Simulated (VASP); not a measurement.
# BeB3P2 (R-3m) in VASP: notebook

Runs on BeB3P2. Level: PBE. Tasks: single point, relaxation of cell and atoms.

Everything below comes from runs of VASP 6.6.1. Logs are shortened: lines on timing, memory, paths and dates and some standing lists are left out, and cuts for length are marked.

### 1 The cell of the first run

The structure is trigonal, space group R-3m (No. 166). Conventional cell: a = 6.220 Å, b = 6.220 Å, c = 7.186 Å, α = 90.00°, β = 90.00°, γ = 120.00°. Be (site symmetry -3m) has 2 P at 2.05 Å within 2.7 Å. B (site symmetry 2/m) has 2 P at 1.83 Å within 2.4 Å. Within 2.4 Å of P (site symmetry 3m) lie 3 B at 1.83 Å and 1 Be at 2.05 Å.

### 2 Single point, PBE

INCAR

```
ALGO     = Normal         # electronic algorithm
EDIFF    = 1E-6           # SCF threshold, eV
ENCUT    = 520            # plane-wave cutoff, eV
GGA      = PE             # functional
ISIF     = 2              # what is computed and relaxed
ISMEAR   = 0              # smearing method
LASPH    = T              # aspherical terms in the spheres
LCHARG   = F              # write CHGCAR
LREAL    = F              # projectors in reciprocal space
LWAVE    = F              # write WAVECAR
NBANDS   = 20             # bands
NELM     = 100            # most SCF steps
PREC     = Accurate       # precision mode
SIGMA    = 0.1            # smearing width, eV
```

KPOINTS

```
k-points
0
Gamma
  12 12 12
```

POSCAR

```
BeB3P2
1.0
    3.1100513127      1.7955889626      2.3953191391
   -3.1100513127      1.7955889626      2.3953191391
    0.0000000000     -3.5911779252      2.3953191391
Be B P
1 3 2
Direct
    0.5000000000      0.5000000000      0.5000000000
    0.0000000000      0.5000000000      0.0000000000
    0.5000000000      0.0000000000      0.0000000000
    0.0000000000      0.0000000000      0.5000000000
    0.7849545910      0.7849545910      0.7849545910
    0.2150454090      0.2150454090      0.2150454090
```

Potentials or basis: VASP PAW PBE potentials, release 64 (Be, B, P).

Run with:

```console
cat potpaw_PBE.64/Be/POTCAR potpaw_PBE.64/B/POTCAR potpaw_PBE.64/P/POTCAR > POTCAR
mpirun -np 1 vasp_std > vasp.out
```

OUTCAR:

```text
EDIFF = 1E-6
   ENCUT = 520
   GGA = PE
   ISIF = 2
   ISMEAR = 0
   LASPH = T
   LREAL = F
   NELM = 100
   PREC = Accurate

 ion  position               nearest neighbor table
   1  0.500  0.500  0.500-   5 2.05   6 2.05
   2  0.000  0.500  0.000-   5 1.83   6 1.83
   3  0.500  0.000  0.000-   5 1.83   6 1.83
   4  0.000  0.000  0.500-   5 1.83   6 1.83
   5  0.785  0.785  0.785-   2 1.83   3 1.83   4 1.83   1 2.05
   6  0.215  0.215  0.215-   2 1.83   3 1.83   4 1.83   1 2.05

  LATTYP: Found a trigonal (rhomboedric) cell.
 ALAT       =     4.3167247617
 COS(alpha) =    -0.0381411060

  Lattice vectors:

 A1 = (   3.1100513127,   1.7955889626,   2.3953191391)
 A2 = (  -3.1100513127,   1.7955889626,   2.3953191391)
 A3 = (   0.0000000000,  -3.5911779252,   2.3953191391)

Analysis of symmetry for initial positions (statically):
=====================================================================
 Subroutine PRICEL returns:
 Original cell was already a primitive cell.

 Routine SETGRP: Setting up the symmetry group for a
 trigonal (rhombohedral) supercell.

 Subroutine GETGRP returns: Found 12 space group operations
 (whereof 12 operations were pure point group operations)
 out of a pool of 12 trial point group operations.

The static configuration has the point symmetry D_3d.

Analysis of symmetry for dynamics (positions and initial velocities):
=====================================================================
 Subroutine PRICEL returns:
 Original cell was already a primitive cell.

 Routine SETGRP: Setting up the symmetry group for a
 trigonal (rhombohedral) supercell.

 Subroutine GETGRP returns: Found 12 space group operations
 (whereof 12 operations were pure point group operations)
 out of a pool of 12 trial point group operations.

The dynamic configuration has the point symmetry D_3d.

 Subroutine INISYM returns: Found 12 space group operations
 (whereof 12 operations are pure point group operations),
 and found     1 'primitive' translations

----------------------------------------------------------------------------------------

                                     Primitive cell

  volume of cell :      80.2581

  direct lattice vectors                    reciprocal lattice vectors
     3.110051313  1.795588963  2.395319139     0.160769052  0.092820055  0.139160301
    -3.110051313  1.795588963  2.395319139    -0.160769052  0.092820055  0.139160301
     0.000000000 -3.591177925  2.395319139     0.000000000 -0.185640110  0.139160301

  length of vectors
     4.316724762  4.316724762  4.316724762     0.232008276  0.232008276  0.232008276

  position of ions in fractional coordinates (direct lattice)
     0.500000000  0.500000000  0.500000000
     1.000000000  0.500000000  0.000000000
     0.500000000  1.000000000  0.000000000
     0.000000000  0.000000000  0.500000000
     0.784954591  0.784954591  0.784954591
     0.215045409  0.215045409  0.215045409

  ion indices of the primitive-cell ions
   primitive index   ion index
                 1           1
                 2           2
                 3           3
                 4           4
                 5           5
                 6           6

----------------------------------------------------------------------------------------

 KPOINTS: k-points

Automatic generation of k-mesh.
 Grid dimensions read from file:
 generate k-points for:   12   12   12

 Generating k-lattice:

  Cartesian coordinates                     Fractional coordinates (reciprocal lattice)
     0.013397421  0.007735005  0.011596692     0.083333333  0.000000000  0.000000000
    -0.013397421  0.007735005  0.011596692     0.000000000  0.083333333  0.000000000
     0.000000000 -0.015470009  0.011596692     0.000000000  0.000000000  0.083333333

  Length of vectors
     0.019334023  0.019334023  0.019334023

  Shift w.r.t. Gamma in fractional coordinates (k-lattice)
     0.000000000  0.000000000  0.000000000

 Subroutine IBZKPT returns following result:
 ===========================================

 Found    189 irreducible k-points:

 Following reciprocal coordinates:
            Coordinates               Weight
  0.000000  0.000000  0.000000      1.000000
  0.083333 -0.000000  0.000000      6.000000
  0.166667 -0.000000  0.000000      6.000000
  0.250000 -0.000000  0.000000      6.000000
  0.333333 -0.000000  0.000000      6.000000
  0.416667 -0.000000  0.000000      6.000000
[... 16 lines left out ...]
  0.500000  0.166667  0.000000     12.000000
 -0.416667  0.166667  0.000000     12.000000
 [... further k-points ...]
   k-points           NKPTS =    189   k-points in BZ     NKDIM =    189   number of bands    NBANDS=     20
   number of dos      NEDOS =    301   number of ions     NIONS =      6
   total plane-waves  NPLWV =  32768
   dimension x,y,z NGX =    32 NGY =   32 NGZ =   32
   dimension x,y,z NGXF=    64 NGYF=   64 NGZF=   64
   ions per type =               1   3   2
   NGX,Y,Z   is equivalent  to a cutoff of  12.32, 12.32, 12.32 a.u.
   NGXF,Y,Z  is equivalent  to a cutoff of  24.65, 24.65, 24.65 a.u.
 SYSTEM =  unknown system
   PREC   = accura    normal or accurate (medium, high low for compatibility)
   ISTART =      0    job   : 0-new  1-cont  2-samecut
   ICHARG =      2    charge: 1-file 2-atom 10-const
   ISPIN  =      1    spin polarized calculation?
   LNONCOLLINEAR =      F non collinear calculations
   LSORBIT =      F    spin-orbit coupling
   LASPH  =      T    aspherical Exc in radial PAW
   ENCUT  =  520.0 eV  38.22 Ry    6.18 a.u.   8.03  8.03  8.03*2*pi/ulx,y,z
   NELM   =    100;   NELMIN=  2; NELMDL= -5     # of ELM steps
   EDIFF  = 0.1E-05   stopping-criterion for ELM
   LREAL  =      F    real-space projection
   EDIFFG = 0.1E-04   stopping-criterion for IOM
   NSW    =      0    number of steps for IOM
   IBRION =     -1    ionic relax: 0-MD 1-quasi-New 2-CG
   NFREE  =      0    steps in history (QN), initial steepest desc. (CG)
   ISIF   =      2    stress and relaxation
   ISYM   =      2    0-nonsym 1-usesym 2-fastsym
   POTIM  = 0.5000    time-step for ionic-motion
   TEBEG  =    0.0;   TEEND  =   0.0 temperature during run
   PSTRESS=    0.0 pullay stress
   NELECT =      21.0000    total number of electrons
   NUPDOWN=      -1.0000    fix difference up-down
   EMIN   =  10.00;   EMAX   =-10.00  energy-range for DOS
   EFERMI =   0.00;   METHOD = LEGACY
   ISMEAR =     0;   SIGMA  =   0.10  broadening in eV -4-tet -1-fermi 0-gaus
   EFERMI_NEDOS =   21; number of points for ismear=-14 and -15
   IALGO  =     38    algorithm
   IMIX   =      4    mixing-type and parameters
     AMIX     =   0.40;   BMIX     =  1.00
     AMIX_MAG =   1.60;   BMIX_MAG =  1.00
  volume/ion in A,a.u.               =      13.38        90.27
  Fermi-wavevector in a.u.,A,eV,Ry     =   1.047092  1.978717 14.917454  1.096402
  Thomas-Fermi vector in A             =   2.181958
   LORBIT       =      0    0 simple, 1 ext, 2 COOP (PROOUT), +10 PAW based schemes
   GGA     = PE    functional components
   LHFCALC =     F    Hartree Fock is set to
   AEXX    =    0.0000 exact exchange contribution
   IVDW    =     0    specifies the selected vdW correction
   LEPSILON=     F    determine dielectric tensor
   LRPA    =     F    only Hartree local field effects (RPA)
 non-spin polarized calculation
 Gauss-broadening in eV      SIGMA  =   0.10
  energy-cutoff  :      520.00
  volume of cell :       80.26
 maximum number of plane-waves:      2196
   NGX = 17   NGY = 17   NGZ = 17

 number of electron      21.0000000 magnetization

 Free energy of the ion-electron system (eV)
  ---------------------------------------------------
  ext. energy  EPLUGINS =         0.00000000
  ---------------------------------------------------
  free energy    TOTEN  =       -28.38555646 eV

  energy without entropy =      -28.37462483  energy(sigma->0) =      -28.38009065

 E-fermi :   5.0825     XC(G=0):  -9.9193

 val. band max:        5.0823045659   @ k =  -0.1667   0.3333   0.1667
 cond. band min:       5.0836769823   @ k =  -0.2500   0.0833   0.0833
 fundamental gap:      0.0013724164
 Fermi energy:         5.0825032941

 k-point     1 :       0.0000    0.0000    0.0000
  band No.  band energies     occupation
      1      -9.4040      2.00000
      2      -6.9816      2.00000
      3      -2.3603      2.00000
      4      -2.3603      2.00000
      5      -0.3304      2.00000
      6      -0.3304      2.00000
[... 12 lines left out ...]
     19       9.9490      0.00000
     20       9.9490      0.00000

 k-point     2 :       0.0833   -0.0000    0.0000
  band No.  band energies     occupation
      1      -9.3712      2.00000
      2      -7.0118      2.00000
      3      -2.4106      2.00000
      4      -2.3425      2.00000
      5      -0.3986      2.00000
      6      -0.3340      2.00000
[... 12 lines left out ...]
     19       9.8110      0.00000
     20       9.9910      0.00000

 k-point     3 :       0.1667   -0.0000    0.0000
  band No.  band energies     occupation
      1      -9.2748      2.00000
      2      -7.1045      2.00000
      3      -2.5264      2.00000
      4      -2.2922      2.00000
      5      -0.5617      2.00000
      6      -0.3470      2.00000
[... 12 lines left out ...]
     19      10.1489      0.00000
     20      10.2751      0.00000

 k-point     4 :       0.2500   -0.0000    0.0000
  band No.  band energies     occupation
      1      -9.1222      2.00000
      2      -7.2608      2.00000
      3      -2.6304      2.00000
      4      -2.2185      2.00000
      5      -0.8374      2.00000
      6      -0.3733      2.00000
[... 12 lines left out ...]
     19      10.8336      0.00000
     20      11.0021      0.00000

 k-point     5 :       0.3333   -0.0000    0.0000
  band No.  band energies     occupation
      1      -8.9295      2.00000
      2      -7.4668      2.00000
      3      -2.6629      2.00000
      4      -2.1377      2.00000
      5      -1.1864      2.00000
      6      -0.4110      2.00000
[... 12 lines left out ...]
     19      11.4418      0.00000
     20      11.9524      0.00000

 k-point     6 :       0.4167   -0.0000    0.0000
  band No.  band energies     occupation
      1      -8.7363      2.00000
      2      -7.6757      2.00000
      3      -2.6232      2.00000
      4      -2.0731      2.00000
      5      -1.4920      2.00000
      6      -0.4472      2.00000
[... 12 lines left out ...]
     19      11.8672      0.00000
     20      12.7955      0.00000

 k-point     7 :       0.5000   -0.0000    0.0000
  band No.  band energies     occupation
      1      -8.6411      2.00000
      2      -7.7779      2.00000
      3      -2.5863      2.00000
      4      -2.0480      2.00000
      5      -1.6225      2.00000
      6      -0.4626      2.00000
[... 12 lines left out ...]
     19      12.1662      0.00000
     20      12.4758      0.00000
[... 277 lines left out ...]
 k-point    20 :       0.2500    0.1667    0.0000
  band No.  band energies     occupation
      1      -8.9979      2.00000
      2      -7.2913      2.00000
      3      -3.2001      2.00000
      4      -2.0961      2.00000
      5      -0.9484      2.00000
      6      -0.1636      2.00000
[... 12 lines left out ...]
     19      10.5116      0.00000
     20      11.2479      0.00000

 k-point    21 :       0.3333    0.1667    0.0000
  band No.  band energies     occupation
      1      -8.8116      2.00000
      2      -7.4593      2.00000
      3      -3.2891      2.00000
      4      -2.0184      2.00000
      5      -1.2320      2.00000
      6      -0.2241      2.00000
[... 12 lines left out ...]
     19      11.1379      0.00000
     20      11.8186      0.00000

 k-point    22 :       0.4167    0.1667    0.0000
  band No.  band energies     occupation
      1      -8.6263      2.00000
      2      -7.6432      2.00000
      3      -3.2594      2.00000
      4      -1.9896      2.00000
      5      -1.4740      2.00000
      6      -0.2786      2.00000
[... 12 lines left out ...]
     19      11.7238      0.00000
     20      12.2756      0.00000

 k-point    23 :       0.5000    0.1667    0.0000
  band No.  band energies     occupation
      1      -8.5348      2.00000
      2      -7.7423      2.00000
      3      -3.1444      2.00000
      4      -2.0152      2.00000
      5      -1.6077      2.00000
      6      -0.3058      2.00000
[... 12 lines left out ...]
     19      12.0879      0.00000
     20      12.6500      0.00000

 k-point    24 :      -0.4167    0.1667    0.0000
  band No.  band energies     occupation
      1      -8.6266      2.00000
      2      -7.6612      2.00000
      3      -3.0077      2.00000
      4      -1.9704      2.00000
      5      -1.6943      2.00000
      6      -0.3224      2.00000
[... 12 lines left out ...]
     19      12.1837      0.00000
     20      12.6462      0.00000

 [... further k-points ...]
[... 5 lines left out ...]
  --------------------------------------------------------------------------------------
  -------------------------------------------------------------------------------------
  Total       -0.1537772     -0.1537772     -0.0483071      0.0000000      0.0000000      0.0000000
  in kB       -3.0698240     -3.0698240     -0.9643442      0.0000000      0.0000000      0.0000000
  external PRESSURE =      -2.3679974 kB  Pullay stress =       0.0000000 kB

 VOLUME and BASIS-vectors are now :
 -----------------------------------------------------------------------------
  energy-cutoff  :      520.00
  volume of cell :       80.26
      direct lattice vectors                 reciprocal lattice vectors
     3.110051313  1.795588963  2.395319139     0.160769052  0.092820055  0.139160301
    -3.110051313  1.795588963  2.395319139    -0.160769052  0.092820055  0.139160301
     0.000000000 -3.591177925  2.395319139     0.000000000 -0.185640110  0.139160301

 POSITION                                       TOTAL-FORCE (eV/Angst)
 -----------------------------------------------------------------------------------
      0.00000      0.00000      3.59298        -0.000000      0.000000      0.000000
     -1.55503      0.89779      1.19766         0.000000      0.000000     -0.000000
      1.55503      0.89779      1.19766        -0.000000      0.000000      0.000000
      0.00000     -1.79559      1.19766        -0.000000      0.000000     -0.000000
      0.00000      0.00000      5.64065        -0.000000     -0.000000      0.013087
      0.00000      0.00000      1.54531        -0.000000      0.000000     -0.013087
 -----------------------------------------------------------------------------------
    total drift:                               -0.000000      0.000000      0.000000

  FREE ENERGIE OF THE ION-ELECTRON SYSTEM (eV)
  ---------------------------------------------------
  free  energy   TOTEN  =       -28.3855564649 eV

  energy  without entropy=      -28.3746248336  energy(sigma->0) =      -28.38009065
```

Wall time 2.1 min (1 thread of Intel Xeon 6975P-C, shared host); peak memory 0.38 GiB.

Results:

```yaml
Free_energy: -28.3856 eV
Pressure: -0.2 GPa
Largest_force: 0.013 eV/Å
Band_gap_on_the_k_mesh: zero (an odd number of electrons rules out a gap without spin polarisation)
```

Forces in eV/Å, atoms in the order of the input:
```
Be   0.000  0.000  0.000
B    0.000  0.000  0.000
B    0.000  0.000  0.000
B    0.000  0.000  0.000
P    0.000  0.000  0.013
P    0.000  0.000 -0.013
```

Caveat: an odd number of electrons without spin polarisation forces a metal; a magnetic or distorted state may lie lower.

### 3 Relaxation of cell and atoms, PBE

INCAR

```
SYSTEM = BeB3P2
  PREC = Accurate
  ENCUT = 600
  EDIFF = 1E-6
  ISMEAR = 0
  SIGMA = 0.1
  LREAL = .FALSE.
  LASPH = .TRUE.
  NELM = 100
  ALGO = Normal
  ISIF = 3
  LWAVE = .FALSE.
  LCHARG = .FALSE.
  GGA = PE
  IBRION = 2
  NSW = 100
  EDIFFG = -0.01
```

KPOINTS

```
regular mesh
0
G
  12 12 12
  0 0 0
```

POSCAR

```
BeB3P2
1.0
    3.1084240713      1.7946494743      2.4002403454
   -3.1084240713      1.7946494743      2.4002403454
    0.0000000000     -3.5892989486      2.4002403454
Be B P
1 3 2
Direct
    0.5000000000      0.5000000000      0.5000000000
    0.0000000000      0.5000000000      0.0000000000
    0.5000000000      0.0000000000      0.0000000000
    0.0000000000      0.0000000000      0.5000000000
    0.7850389518      0.7850389518      0.7850389518
    0.2149610482      0.2149610482      0.2149610482
```

Potentials or basis: VASP PAW PBE potentials, release 64 (Be, B, P).

Run with:

```console
cat potpaw_PBE.64/Be/POTCAR potpaw_PBE.64/B/POTCAR potpaw_PBE.64/P/POTCAR > POTCAR
mpirun -np 1 vasp_std > vasp.out
```

It took 4.3 min on 1 thread of Intel Xeon 6975P-C, shared host; peak memory 0.41 GiB.

The run converged. Its results:

| Property | Result |
| --- | --- |
| Free energy | -28.3886 eV |
| Relaxed volume | 13.35 Å³/atom |
| Relaxed cell | a = 4.314 Å, b = 4.314 Å, c = 4.314 Å, α = 92.13°, β = 92.13°, γ = 92.13° |
| Space group after relaxing (to 0.1 Å) | R-3m (No. 166) |
| Energy gained by relaxing | 0.0 meV/atom |
| Ionic steps | 3 |
| Pressure after relaxing | 0.0 GPa |
| Band gap on the k mesh | zero (an odd number of electrons rules out a gap without spin polarisation) |

Stress tensor (GPa, compression positive):
```
 0.10  0.00  0.00
 0.00  0.10  0.00
 0.00  0.00 -0.08
```

The path:
| step | energy change (eV) | largest force (eV/Å) | pressure (GPa) | volume (Å³) |
| --- | --- | --- | --- | --- |
| 1 | 0.0000 | 0.0248 | -0.26 | 80.34 |
| 2 | -0.0002 | 0.0075 | 0.10 | 80.09 |
| 3 | -0.0002 | 0.0018 | 0.04 | 80.13 |

Final structure:
```
Be B P
1.0
     3.10666    1.79363    2.39662
    -3.10666    1.79363    2.39662
     0.00000   -3.58726    2.39662
Be B P
1 3 2
Direct
  0.50000 0.50000 0.50000
  0.00000 0.50000 0.00000
  0.50000 0.00000 0.00000
  0.00000 0.00000 0.50000
  0.78490 0.78490 0.78490
  0.21510 0.21510 0.21510
```

Levels at points of the mesh, in eV from the Fermi level:
```tsv
k point	band 6	band 7	band 8	band 9	band 10	band 11	band 12	band 13	band 14
(0.00, 0.00, 0.00)	-5.41	-5.01	-3.16	-2.81	-2.81	0.70	1.60	2.02	2.02
(0.50, 0.00, 0.00)	-5.55	-4.84	-4.24	-1.71	-1.01	0.67	0.69	1.44	2.13
(0.50, 0.50, 0.00)	-5.41	-5.13	-3.44	-1.97	-1.00	-0.73	0.54	1.37	3.11
(0.50, 0.50, 0.50)	-6.51	-6.51	-4.75	-1.06	-1.06	1.93	2.97	2.97	3.88
```

Caveat: an odd number of electrons without spin polarisation forces a metal; a magnetic or distorted state may lie lower.
